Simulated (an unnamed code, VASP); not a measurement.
## ZnO in VASP and in the unnamed code

INCAR

```
PREC     = Accurate       # precision mode
ENCUT    = 520            # plane-wave cutoff, eV
EDIFF    = 1E-6           # SCF threshold, eV
ISMEAR   = 0              # smearing method
SIGMA    = 0.05           # smearing width, eV
LREAL    = False          # projectors in reciprocal space
LASPH    = True           # aspherical terms in the spheres
NELM     = 120            # most SCF steps
ALGO     = Normal         # electronic algorithm
ISIF     = 2              # what is computed and relaxed
LWAVE    = False          # write WAVECAR
LCHARG   = False          # write CHGCAR
LDIPOL   = True         
IDIPOL   = 3            
DIPOL    = 0.5 0.5 0.365
GGA      = PE             # functional
IVDW     = 12             # dispersion correction
NBANDS   = 26             # bands
GGA_COMPAT= False        
NELMDL   = -8
```

File KPOINTS:

```
regular mesh
0
Gamma
  9 9 1
```

POSCAR

```
ZnO
1.0
    3.2707358126      0.0000000000      0.0000000000
   -1.6353679063      2.8325403027      0.0000000000
    0.0000000000      0.0000000000     17.5000000000
Zn O
2 2
Direct
    0.3333333333      0.6666666667      0.2571428571
    1.0000000000      0.0000000000      0.4725714286
    0.6666666667      0.3333333333      0.2571428571
    1.3333333333     -0.3333333333      0.4725714286
```

Input for the unnamed code:

```yaml
crystal:
  lattice:
    - [3.2707357223, 0.0, 0.0]
    - [-1.6353678612, 2.8325402246, 0.0]
    - [0.0, 0.0, 17.5]
  atoms:
    - { symbol: Zn, position: [0.3333333333, 0.6666666667, 0.2571428571] }
    - { symbol: O, position: [0.6666666667, 0.3333333333, 0.2571428571] }
    - { symbol: Zn, position: [1.0, 0.0, 0.4725714286] }
    - { symbol: O, position: [1.3333333333, -0.3333333333, 0.4725714286] }
basis:
  ecutwfc: 420
kpoints:
  mp_grid: { grid: [9, 9, 1] }
hamiltonian:
  xc: pbe
  dispersion: d3bj
scf:
  occupations: { method: gaussian, width: 0.05 }
output:
  forces: true
  eigenvalues: true
efield:
  axis: 3
  dipole_correction: true
  ramp_width: 0.04
```

Alike in both runs: task single point; functional PBE; dispersion D3(BJ); k mesh 9 × 9 × 1; occupations gaussian, width 0.05 eV; no spin polarisation.

|  | VASP | unnamed code |
| --- | --- | --- |
| version | VASP 6.6.1 | unnamed code |
| potentials or method | VASP PAW PBE potentials, release 64 (Zn, O), cutoff 520 eV | scalar-relativistic, plane waves, PAW |
| valence electrons in the cell | 36 | 36 |

|  | VASP | unnamed code | unnamed code less VASP |
| --- | --- | --- | --- |
| gap on the k mesh at the Fermi level (eV) | 1.26 | 1.26 | -0.001 |
| least direct gap on the mesh (eV) | 1.26 | 1.26 | -0.001 |
| rms of the force components (eV/Å) | 0.045 | 0.045 | -0.0002 |

Run times:

- unnamed code: 3.7 s of wall time on 1 thread of an Arm Neoverse V2, started by `dft run input.yaml --threads 1 --pin off --max-ram 3072MiB --backend cpu --events-out ev --progress --plain --runs-dir out`.

Each time is that of a single run on a host shared with other jobs, which can slow it. A run may also have computed things that aren't shown. The unnamed code was a development build. These times show the scale of the cost.
